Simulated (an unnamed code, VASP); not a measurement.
BaMg3S4 in VASP and in the unnamed code

The input INCAR:

```
SYSTEM = BaMg3S4
PREC     = Accurate       ! precision mode
ENCUT    = 520            ! plane-wave cutoff, eV
EDIFF    = 1E-6           ! SCF threshold, eV
ISMEAR   = 0              ! smearing method
SIGMA    = 0.01           ! smearing width, eV
LREAL    = .False.        ! projectors in reciprocal space
LASPH    = .True.         ! aspherical terms in the spheres
NELM     = 60             ! most SCF steps
ALGO     = Normal         ! electronic algorithm
ISIF     = 2              ! what is computed and relaxed
LWAVE    = .False.        ! write WAVECAR
LCHARG   = .False.        ! write CHGCAR
GGA      = PE             ! functional
NBANDS   = 30             ! bands
```

File KPOINTS:

```
Automatic mesh
0
Gamma
  4 4 4
  0 0 0
```

File POSCAR:

```
BaMg3S4
1.0
    5.6695810014      0.0000000000      0.0000000000
    0.0000000000      5.6695810014      0.0000000000
    0.0000000000      0.0000000000      5.6695810014
Mg S Ba
3 4 1
Direct
    0.5000000000      0.0000000000      0.0000000000
    0.0000000000      0.5000000000      0.0000000000
    0.0000000000      0.0000000000      0.5000000000
    0.0000000000      0.5000000000      0.5000000000
    0.5000000000      0.0000000000      0.5000000000
    0.5000000000      0.5000000000      0.0000000000
    0.0000000000      0.0000000000      0.0000000000
    0.5000000000      0.5000000000      0.5000000000
```

Input for the unnamed code:

```yaml
crystal:
  lattice:
    - [5.6695810014, 0.0, 0.0]
    - [0.0, 5.6695810014, 0.0]
    - [0.0, 0.0, 5.6695810014]
  atoms:
    - { symbol: Mg, position: [0.5, 0.0, 0.0] }
    - { symbol: S, position: [0.0, 0.5, 0.5] }
    - { symbol: Mg, position: [0.0, 0.5, 0.0] }
    - { symbol: S, position: [0.5, 0.0, 0.5] }
    - { symbol: Mg, position: [0.0, 0.0, 0.5] }
    - { symbol: S, position: [0.5, 0.5, 0.0] }
    - { symbol: Ba, position: [0.5, 0.5, 0.5] }
    - { symbol: S, position: [0.0, 0.0, 0.0] }
kpoints:
  mp_grid: { grid: [4, 4, 4] }
  band_path:
    path: [[0.0, 0.0, 0.0], [0.0, 0.5, 0.0], [0.5, 0.5, 0.0], [0.5, 0.5, 0.5]]
    npoints: 1
hamiltonian:
  xc: pbe
scf:
  occupations: { method: fixed }
  n_extra_bands: 6
output:
  forces: true
  stress: true
  eigenvalues: true
```

Alike in both runs: task single point; functional PBE; k mesh 4 × 4 × 4; no spin polarisation.

|  | VASP | unnamed code |
| --- | --- | --- |
| version | VASP 6.6.1 | unnamed code |
| potentials or method | VASP PAW PBE potentials, release 64 (Mg, S, Ba_sv) | plane waves, PAW |
| plane-wave cutoff (eV) | 520 | 420 |
| occupations | gaussian, width 0.01 eV | fixed |
| valence electrons in the cell | 40 | 64 |

VASP gave:

* gap on the k mesh at the Fermi level (eV): 1.08
* pressure (GPa): 1.1

Problem. What did the unnamed code give for the same quantities?

Solution. gap on the k mesh at the Fermi level (eV): 1.14; pressure (GPa): 0.5.

VASP's potentials hold 40 valence electrons a cell and the unnamed code's 64, so a difference there can come from the potentials and not from the codes.

Neither program's run includes spin-orbit coupling.

Cost of the runs:

|  | VASP | unnamed code |
| --- | --- | --- |
| wall time | not given | 2.1 s |
| run on | 1 core | 2 threads |
| processor | Intel Xeon Platinum 8488C (Sapphire Rapids) | Intel Xeon 6975P-C (Granite Rapids) |
| launch command | `mpirun -np 1 vasp_std > vasp.out` | `dft run input.yaml --threads 2 --pin off --max-ram 3686MiB --backend cpu --events-out ev --progress --plain --runs-dir out` |

Each run was timed once on a shared host, so it is rough. A run may also have computed things that aren't shown. The unnamed code was a development build.
